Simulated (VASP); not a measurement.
# Na (I4/mmm) in VASP: notebook, part 2 of 2

VASP 6.6.1. The steps go on from the part before.

### 4 Relaxation of cell and atoms, PBE

File INCAR:

```
  ALGO = Normal
  EDIFF = 1E-7
  EDIFFG = -0.05
  ENCUT = 500
  GGA = PE
  GGA_COMPAT = False
  IBRION = 2
  ISIF = 3
  ISMEAR = 0
  LASPH = True
  LCHARG = False
  LREAL = False
  LWAVE = False
  NELM = 120
  NELMIN = 4
  NSW = 80
  PREC = Accurate
  SIGMA = 0.1
```

File KPOINTS:

```
k-points
0
Gamma
  8 8 8
```

File POSCAR:

```
Na
1.0
   -1.7260576116      1.7260576116      1.6137866414
    1.7260576116     -1.7260576116      1.6137866414
    1.7260576116      1.7260576116     -1.6137866414
Na
1
Direct
    0.0000000000      0.0000000000      0.0000000000
```

Potentials or basis: VASP PAW PBE potentials, release 64 (Na_pv).

Command:

```sh
$ cat potpaw_PBE.64/Na_pv/POTCAR > POTCAR
$ mpirun -np 1 vasp_std > vasp.out
```

OUTCAR:

```text
EDIFF = 1E-7
   EDIFFG = -0.05
   ENCUT = 500
   GGA = PE
   IBRION = 2
   ISIF = 3
   ISMEAR = 0
   LASPH = True
   LREAL = False
   NELM = 120
   NELMIN = 4
   NSW = 80
   PREC = Accurate

 ion  position               nearest neighbor table
   1  0.000  0.000  0.000-

  LATTYP: Found a body centered tetragonal cell.
 ALAT       =     3.4521152232
 C/A-ratio  =     0.9349552591

  Lattice vectors:

 A1 = (  -1.7260576116,   1.7260576116,   1.6137866414)
 A2 = (   1.7260576116,  -1.7260576116,   1.6137866414)
 A3 = (   1.7260576116,   1.7260576116,  -1.6137866414)

Analysis of symmetry for initial positions (statically):
=====================================================================
 Subroutine PRICEL returns:
 Original cell was already a primitive cell.

 Routine SETGRP: Setting up the symmetry group for a
 body centered tetragonal supercell.

 Subroutine GETGRP returns: Found 16 space group operations
 (whereof 16 operations were pure point group operations)
 out of a pool of 16 trial point group operations.

The static configuration has the point symmetry D_4h.

Analysis of symmetry for dynamics (positions and initial velocities):
=====================================================================
 Subroutine PRICEL returns:
 Original cell was already a primitive cell.

 Routine SETGRP: Setting up the symmetry group for a
 body centered tetragonal supercell.

 Subroutine GETGRP returns: Found 16 space group operations
 (whereof 16 operations were pure point group operations)
 out of a pool of 16 trial point group operations.

The dynamic configuration has the point symmetry D_4h.

 Subroutine INISYM returns: Found 16 space group operations
 (whereof 16 operations are pure point group operations),
 and found     1 'primitive' translations

----------------------------------------------------------------------------------------

                                     Primitive cell

  volume of cell :      19.2317
[... 112 lines left out ...]
   GGA     = PE    functional components
   LHFCALC =     F    Hartree Fock is set to
   AEXX    =    0.0000 exact exchange contribution
   IVDW    =     0    specifies the selected vdW correction
   LEPSILON=     F    determine dielectric tensor
   LRPA    =     F    only Hartree local field effects (RPA)
 conjugate gradient relaxation of ions
 non-spin polarized calculation
 Gauss-broadening in eV      SIGMA  =   0.10
  energy-cutoff  :      500.00
  volume of cell :       19.23
 maximum number of plane-waves:       505
 NGX is ok and might be reduce to    24
   NGX = 11   NGY = 11   NGZ = 11

--------------------------------------- Ionic step        1  -------------------------------------------

 number of electron       6.9999997 magnetization

 Free energy of the ion-electron system (eV)
  ---------------------------------------------------
  ext. energy  EPLUGINS =         0.00000000
  ---------------------------------------------------
  free energy    TOTEN  =        -0.73453283 eV

  energy without entropy =       -0.73051043  energy(sigma->0) =       -0.73252163

------------------------ aborting loop because EDIFF is reached ----------------------------------------

  FORCE on cell =-STRESS in cart. coord.  units (eV):
  Direction    XX          YY          ZZ          XY          YZ          ZX
  --------------------------------------------------------------------------------------
  -------------------------------------------------------------------------------------
  Total        2.0913614      2.0913614      2.0483862      0.0000000     -0.0000000      0.0000000
  in kB      174.2300198    174.2300198    170.6497808      0.0000000     -0.0000000      0.0000000
  external PRESSURE =     173.0366068 kB  Pullay stress =       0.0000000 kB
[... 92 lines left out ...]
--------------------------------------- Ionic step        4  -------------------------------------------

 number of electron       7.0000012 magnetization

 E-fermi :  -0.1075     XC(G=0):  -6.0699

 val. band max:       -0.2584921386   @ k =   0.5000   0.2500  -0.0000
 cond. band min:      -0.1039261819   @ k =  -0.3750   0.3750   0.2500
 fundamental gap:      0.1545659567
 Fermi energy:        -0.1075265758

 k-point     1 :       0.0000    0.0000    0.0000
  band No.  band energies     occupation
      1     -25.1725      2.00000
      2     -25.1717      2.00000
      3     -25.1717      2.00000
      4      -3.0593      2.00000
      5       9.8858      0.00000
      6      10.8937      0.00000
      7      10.8937      0.00000
[... 264 lines left out ...]
--------------------------------------- Ionic step        5  -------------------------------------------

 number of electron       7.0000006 magnetization

 Free energy of the ion-electron system (eV)
  ---------------------------------------------------
  ext. energy  EPLUGINS =         0.00000000
  ---------------------------------------------------
  free energy    TOTEN  =        -1.28673609 eV

  energy without entropy =       -1.28244760  energy(sigma->0) =       -1.28459184

 E-fermi :   0.3329     XC(G=0):  -6.4825

 val. band max:        0.1644258418   @ k =   0.5000   0.2500  -0.0000
 cond. band min:       0.3370435446   @ k =  -0.3750   0.3750   0.2500
 fundamental gap:      0.1726177028
 Fermi energy:         0.3329239889

 k-point     1 :       0.0000    0.0000    0.0000
  band No.  band energies     occupation
      1     -24.5904      2.00000
      2     -24.5896      2.00000
      3     -24.5896      2.00000
      4      -2.9566      2.00000
      5      11.2853      0.00000
      6      12.3949      0.00000
      7      12.3949      0.00000
[... 258 lines left out ...]
  FREE ENERGIE OF THE ION-ELECTRON SYSTEM (eV)
  ---------------------------------------------------
  free  energy   TOTEN  =        -1.2867360873 eV

  energy  without entropy=       -1.2824475963  energy(sigma->0) =       -1.28459184

 reached required accuracy - stopping structural energy minimisation
```

OSZICAR:

```text
N       E                     dE             d eps       ncg     rms          rms(c)
DAV:   1     0.186357579868E+02    0.18636E+02   -0.41623E+03   833   0.100E+03
DAV:   2    -0.497579687207E+00   -0.19133E+02   -0.19131E+02   896   0.135E+02
DAV:   3    -0.739694397530E+00   -0.24211E+00   -0.24211E+00   980   0.217E+01
[... 44 lines left out ...]
DAV:   4    -0.128721532106E+01    0.18795E-01   -0.68942E-03   847   0.194E+00    0.353E-02
DAV:   5    -0.128675747989E+01    0.45784E-03   -0.17697E-03   826   0.951E-01    0.182E-02
DAV:   6    -0.128673729578E+01    0.20184E-04   -0.55094E-05   882   0.141E-01    0.187E-03
DAV:   7    -0.128673610716E+01    0.11886E-05   -0.39157E-06   889   0.413E-02    0.749E-04
DAV:   8    -0.128673608735E+01    0.19807E-07   -0.13485E-08   462   0.197E-03
   5 F= -.12867361E+01 E0= -.12845918E+01  d E =-.552203E+00
```

Wall time 48 s (1 thread of Intel Xeon 8259CL, shared host); peak memory 0.13 GiB.

Results:

```
Free energy                           : -1.2867 eV
Relaxed volume                        : 37.37 Å³/atom
Relaxed cell                          : a = 3.652 Å, b = 3.652 Å, c = 3.652 Å, α = 107.60°, β = 107.60°, γ = 113.28°
Space group after relaxing (to 0.1 Å) : I4/mmm (No. 139)
Energy gained by relaxing             : 552.2 meV/atom
Ionic steps                           : 5
Pressure after relaxing               : -0.1 GPa
Band gap on the k mesh                : zero (an odd number of electrons rules out a gap without spin polarisation)
```

Step by step:
```tsv
step	energy change (eV)	largest force (eV/Å)	pressure (GPa)	volume (Å³)
1	0.0000	0.0000	17.30	19.23
2	-0.4106	0.0000	5.47	25.61
3	-0.5238	0.0000	1.75	31.04
4	-0.5256	0.0000	-1.17	44.11
5	-0.5522	0.0000	-0.06	37.37
```

Final structure:
```xyz
1
Lattice="-2.1568 2.1568 2.0083 2.1568 -2.1568 2.0083 2.1568 2.1568 -2.0083" Properties=species:S:1:pos:R:3 pbc="T T T"
Na    0.0000    0.0000    0.0000
```

Caveat: the volume moved by over 15 % at a fixed basis, so the end points are rough.

### 5 The runs side by side

| task | cell | gap on the mesh (eV) | pressure (GPa) |
| --- | --- | --- | --- |
| single point | a = 2.926 Å, angles 107.7, 107.7, 113.1°, 1 atom | none | 17.1 |
| single point | a = 3.642 Å, angles 107.4, 107.4, 113.7°, 1 atom | none | 0.0 |
| relaxation of cell and atoms | relaxed from a = 2.926 Å, angles 107.7, 107.7, 113.1°, 1 atom | none | -0.1 |

Alike in all rows: level PBE; potentials or basis VASP PAW PBE potentials, release 64 (Na_pv); no spin polarisation; k mesh 8 × 8 × 8; cutoff (eV) 500; smearing gaussian 0.1 eV.

Caveats: the cell stands under pressure (at least some runs); the volume moved by over 15 % at a fixed basis, so the end points are rough (at least some runs).

Total energies depend on the potentials used, so only differences within one code and one set of settings carry meaning.

The gap in the log of VASP goes by the Fermi energy; the results here count the filled bands.